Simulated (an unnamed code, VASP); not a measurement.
One calculation of Ag, two programs

Contents of INCAR:

```
SYSTEM = Ag
PREC     = Accurate       ! precision mode
ENCUT    = 400            ! plane-wave cutoff, eV
EDIFF    = 1E-8           ! SCF threshold, eV
ISMEAR   = -1             ! smearing method
SIGMA    = 0.05           ! smearing width, eV
LREAL    = .False.        ! projectors in reciprocal space
LASPH    = .True.         ! aspherical terms in the spheres
NELM     = 120            ! most SCF steps
ALGO     = Normal         ! electronic algorithm
ISIF     = 2              ! what is computed and relaxed
LWAVE    = .False.        ! write WAVECAR
LCHARG   = .False.        ! write CHGCAR
GGA      = CA             ! functional
LEFG     = .True.       
NBANDS   = 12             ! bands
GGA_COMPAT= .False.
```

The input KPOINTS:

```
regular mesh
0
Gamma
  15 15 15
  0 0 0
```

The input POSCAR:

```
Ag
1.0
    0.0000000000      2.0635310000      2.0431000000
    2.0635310000      0.0000000000      2.0431000000
    2.0635310000      2.0635310000      0.0000000000
Ag
1
Direct
    0.0000000000      0.0000000000      0.0000000000
```

Input for the unnamed code:

```yaml
crystal:
  lattice:
    - [0.0, 2.063531, 2.0431]
    - [2.063531, 0.0, 2.0431]
    - [2.063531, 2.063531, 0.0]
  atoms:
    - { symbol: Ag, position: [0.0, 0.0, 0.0] }
kpoints:
  mp_grid: { grid: [15, 15, 15] }
scf:
  occupations: { method: fermi_dirac, width: 0.05 }
hamiltonian:
  xc: lda
  pseudopotentials: { kind: paw }
output:
  forces: true
  stress: true
  eigenvalues: true
  efg: { contact_densities: true }
```

Change from the starting cell: equal xx and yy strain of +1 %, PAW files.

Alike in both runs: task electric field gradients; functional LDA; k mesh 15 × 15 × 15; occupations fermi-dirac, width 0.05 eV; no spin polarisation.

|  | VASP | unnamed code |
| --- | --- | --- |
| version | VASP 6.6.1 | unnamed code |
| potentials or method | VASP PAW LDA potentials, release 64 (Ag) | PAW with the unnamed code's default frozen-core files, scalar-relativistic |
| plane-wave cutoff (eV) | 400 | 420 |
| valence electrons in the cell | 11 | 19 |

|  | VASP | unnamed code | unnamed code less VASP |
| --- | --- | --- | --- |
| pressure (GPa) | -9.4 | -9.2 | +0.21 |
| size of Vzz on the site where it differs most (V/Å²) | 0.9 | 1.2 | +0.32 |

LDA's correlation is that of Perdew and Zunger in VASP and of Perdew and Wang (1992) in the unnamed code. VASP's potentials hold 11 valence electrons a cell and the unnamed code's 19, so a difference there can come from the potentials and not from the codes.

How long it took:

|  | unnamed code | VASP |
| --- | --- | --- |
| wall time | 2.3 s | not given |
| run on | 1 thread | 1 core |
| processor | Intel Xeon 6975P-C (Granite Rapids) | Intel Xeon 8259CL |
| launch command | `dft run input.yaml --threads 1 --pin off --max-ram 3072MiB --backend cpu --events-out ev --progress --plain --runs-dir out` | `mpirun -np 1 vasp_std > vasp.out` |

Each time is that of a single run on a shared host, so it is rough. A run may also have computed things that aren't shown. The unnamed code was a development build. These times show the scale of the cost.
